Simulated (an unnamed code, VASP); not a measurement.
**One calculation of Sc4Te, two programs**

Contents of INCAR:

```
SYSTEM = Sc4Te
PREC = Accurate
ENCUT = 600
EDIFF = 1E-6
ISMEAR = 0
SIGMA = 0.1
LREAL = .False.
LASPH = .True.
NELM = 60
ALGO = Normal
ISIF = 3
LWAVE = .False.
LCHARG = .False.
GGA = PE
IBRION = 2
NSW = 90
EDIFFG = -0.04
```

File KPOINTS:

```
regular mesh
0
Gamma
  6 6 4
  0 0 0
```

Contents of POSCAR:

```
Sc4Te
1.0
    5.0401003200      0.0000000000      0.0000000000
   -2.5200501600      4.3648549200      0.0000000000
    0.0000000000      0.0000000000      5.4736740800
Sc Te
4 1
Direct
    0.0000000000      0.0000000000      0.5000000000
    0.5000000000      0.0000000000      0.0000000000
    0.0000000000      0.5000000000      0.0000000000
    0.5000000000      0.5000000000      0.0000000000
    0.0000000000      0.0000000000      0.0000000000
```

Input for the unnamed code:

```yaml
crystal:
  lattice:
    - [5.04010032, 0.0, 0.0]
    - [-2.52005016, 4.36485492, 0.0]
    - [0.0, 0.0, 5.47367408]
  atoms:
    - { symbol: Sc, position: [0.0, 0.0, 0.5] }
    - { symbol: Sc, position: [0.5, 0.0, 0.0] }
    - { symbol: Sc, position: [0.0, 0.5, 0.0] }
    - { symbol: Sc, position: [0.5, 0.5, 0.0] }
    - { symbol: Te, position: [0.0, 0.0, 0.0] }
basis:
  ecutwfc: 420
kpoints:
  mp_grid: { grid: [6, 6, 4] }
hamiltonian:
  xc: pbe
scf:
  occupations: { method: gaussian, width: 0.1 }
  lower_state_search: "off"
output:
  forces: true
  stress: true
  eigenvalues: true
relax:
  adjacent_minimum: "off"
  f_tol: 0.04
  max_steps: 70
  cell: { stress_tol: 0.4 }
```

Alike in both runs: task relaxation of cell and atoms; functional PBE; k mesh 6 × 6 × 4; occupations gaussian, width 0.1 eV; no spin polarisation.

|  | VASP | unnamed code |
| --- | --- | --- |
| version | VASP 6.6.1 | unnamed code |
| potentials or method | VASP PAW PBE potentials, release 64 (Sc_sv, Te), cutoff 600 eV | scalar-relativistic, plane waves, PAW |
| valence electrons in the cell | 50 | 60 |

```csv
,VASP,unnamed code,unnamed code less VASP
"gap on the k mesh at the Fermi level, each at its own relaxed structure (eV)",none,none,-
relaxed volume (Å³/atom),33.35,33.25,-0.101
relaxed cell length with the largest relative difference (Å),5.987,5.979,-0.0074
```

A gap of «none» marks a metal or a gap that the smearing closes. VASP's potentials hold 50 valence electrons a cell and the unnamed code's 60, so a difference there can come from the potentials and not from the codes.

Neither program's run includes spin-orbit coupling. Noted on VASP's run: the volume moved by over 15 %.

Time and hardware:

|  | unnamed code | VASP |
| --- | --- | --- |
| wall time | 53 s | not given |
| run on | 1 thread | 1 core |
| processor | Arm Neoverse V2 | Intel Xeon 6975P-C (Granite Rapids) |
| launch command | `dft run input.yaml --threads 1 --pin off --max-ram 2560MiB --backend cpu --events-out ev --progress --plain --runs-dir out` | `mpirun -np 1 vasp_std > vasp.out` |

Each time is that of a single run on a shared host, so it is rough. The unnamed code's time covers its whole relaxation, of 9 steps. The unnamed code was a development build. These times show the scale of the cost.
